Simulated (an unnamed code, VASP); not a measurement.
**Two plane-wave programs on CaS**

File INCAR:

```
ALGO     = Normal         # electronic algorithm
EDIFF    = 1E-6           # SCF threshold, eV
ENCUT    = 500            # plane-wave cutoff, eV
GGA      = PE             # functional
GGA_COMPAT= F            
ISIF     = 2              # what is computed and relaxed
ISMEAR   = 0              # smearing method
LASPH    = T              # aspherical terms in the spheres
LCHARG   = F              # write CHGCAR
LREAL    = F              # projectors in reciprocal space
LWAVE    = F              # write WAVECAR
NBANDS   = 15             # bands
NELM     = 120            # most SCF steps
PREC     = Accurate       # precision mode
SIGMA    = 0.1            # smearing width, eV
```

Contents of KPOINTS:

```
k-points
0
Gamma
  6 6 6
```

The input POSCAR:

```
CaS
1.0
    0.0000000000      2.8646694463      2.8646694463
    2.8646694463      0.0000000000      2.8646694463
    2.8646694463      2.8646694463      0.0000000000
Ca S
1 1
Direct
    0.5000000000      0.5000000000      0.5000000000
    0.0000000000      0.0000000000      0.0000000000
```

Input for the unnamed code:

```yaml
crystal:
  lattice:
    - [0.0, 2.8646694463, 2.8646694463]
    - [2.8646694463, 0.0, 2.8646694463]
    - [2.8646694463, 2.8646694463, 0.0]
  atoms:
    - { symbol: Ca, position: [0.5, 0.5, 0.5] }
    - { symbol: S, position: [0.0, 0.0, 0.0] }
basis:
  ecutwfc: 420
kpoints:
  mp_grid: { grid: [6, 6, 6] }
hamiltonian:
  xc: pbe
scf:
  occupations: { method: gaussian, width: 0.1 }
  lower_state_search: "off"
output:
  forces: true
  stress: true
  eigenvalues: true
```

Change from the starting cell: the structure that the rattled cell fell into.

Alike in both runs: task single point; functional PBE; k mesh 6 × 6 × 6; occupations gaussian, width 0.1 eV; no spin polarisation.

|  | VASP | unnamed code |
| --- | --- | --- |
| version | VASP 6.6.1 | unnamed code |
| potentials or method | VASP PAW PBE potentials, release 64 (Ca_sv, S), cutoff 500 eV | scalar-relativistic, plane waves, PAW |
| valence electrons in the cell | 16 | 16 |

VASP gave:

| Quantity | Value |
| --- | --- |
| gap on the k mesh at the Fermi level (eV) | 2.40 |
| least direct gap on the mesh (eV) | 3.19 |
| pressure (GPa) | -0.4 |

Which values does the unnamed code return?

gap on the k mesh at the Fermi level (eV): 2.40; least direct gap on the mesh (eV): 3.19; pressure (GPa): -0.5.

The functional is the same, so the differences come from potentials, cutoffs and numerics.

Cost of the runs:

|  | unnamed code | VASP |
| --- | --- | --- |
| wall time | 0.82 s | not given |
| run on | 1 thread | 1 core |
| processor | Arm Neoverse V1 | Intel Xeon 6975P-C (Granite Rapids) |
| launch command | `dft run input.yaml --threads 1 --pin off --max-ram 2048MiB --backend cpu --events-out ev --progress --plain --runs-dir out` | `mpirun -np 1 vasp_std > vasp.out` |

Each run was timed once on a shared host, so it is rough. A time includes anything else that the run computed. The unnamed code was a development build. These times show the scale of the cost.
